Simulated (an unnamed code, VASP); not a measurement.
# Two plane-wave programs on Zr4Ag

```
Zr Ag
1.0
    -2.92170    2.92170    2.63528
     2.92170   -2.92170    2.63528
     2.92170    2.92170   -2.63528
Zr Ag
4 1
Direct
  0.30346 0.61224 0.30878
  0.30346 0.99468 0.69122
  0.61224 0.30346 0.30878
  0.99468 0.30346 0.69122
  0.88484 0.88484 0.00000
```

Alike in both runs: task relaxation of cell and atoms; functional PBE; k mesh 4 × 4 × 4; occupations gaussian, width 0.2 eV; no spin polarisation.

|  | VASP | unnamed code |
| --- | --- | --- |
| version | VASP 6.6.1 | unnamed code |
| potentials or method | VASP PAW PBE potentials, release 64 (Zr_sv, Ag), cutoff 600 eV | scalar-relativistic, plane waves, PAW |
| valence electrons in the cell | 59 | 67 |

|  | VASP | unnamed code | unnamed code less VASP |
| --- | --- | --- | --- |
| gap on the k mesh at the Fermi level, each at its own relaxed structure (eV) | none | none | - |
| relaxed volume (Å³/atom) | 23.06 | 23.14 | +0.079 |
| relaxed cell length with the largest relative difference (Å) | 5.749 | 5.766 | +0.0164 |

A gap of «none» marks a metal or a gap that the smearing closes. VASP's potentials hold 59 valence electrons a cell and the unnamed code's 67, so a difference there can come from the potentials and not from the codes.

The k mesh is coarse, so the values compare programs but aren't converged. Noted on VASP's run: the volume moved by over 15 %.

Cost of the runs:

- unnamed code: 32 s of wall time on 1 thread of an Intel Xeon 6975P-C (Granite Rapids), started by `dft run input.yaml --threads 1 --pin off --max-ram 2560MiB --backend cpu --events-out ev --progress --plain --runs-dir out`.

Each time is that of a single run on a shared host, so it is rough. The unnamed code's time covers its whole relaxation, of 11 steps. The unnamed code was a development build.
